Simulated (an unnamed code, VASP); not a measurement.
**Two plane-wave programs on Al**

```xyz
1
Lattice="0.0000 2.0204 2.0204 2.0204 0.0000 2.0204 2.0204 2.0204 0.0000" Properties=species:S:1:pos:R:3 pbc="T T T"
Al    0.0000    0.0000    0.0000
```

Alike in both runs: functional PBE; k mesh 18 × 18 × 18; occupations gaussian, width 0.1 eV; no spin polarisation.

The unnamed code relaxed the structure, and its values are those at the end. VASP's run is a single point on that final structure, the one shown.

|  | VASP | unnamed code |
| --- | --- | --- |
| version | VASP 6.6.1 | unnamed code |
| potentials or method | VASP PAW PBE potentials, release 64 (Al) | scalar-relativistic, plane waves, PAW |
| plane-wave cutoff (eV) | 500 | 600 |
| valence electrons in the cell | 3 | 3 |

```tsv
	VASP	unnamed code	unnamed code less VASP
gap on the k mesh at the Fermi level (eV)	none	none	-
pressure (GPa)	0.0	0.0	+0.01
```

A gap of «none» marks a metal or a gap that the smearing closes.

Time and hardware:

- unnamed code: 2.5 s of wall time on 4 threads of an Intel Xeon Platinum 8375C (Ice Lake), started by `dft run input.yaml --threads 4 --pin off --max-ram 10240MiB --backend cpu --events-out ev --progress --plain --runs-dir out`.

Each run was timed once on a host shared with other jobs, which can slow it. The unnamed code's time covers its whole relaxation, of 4 steps. The unnamed code was a development build.
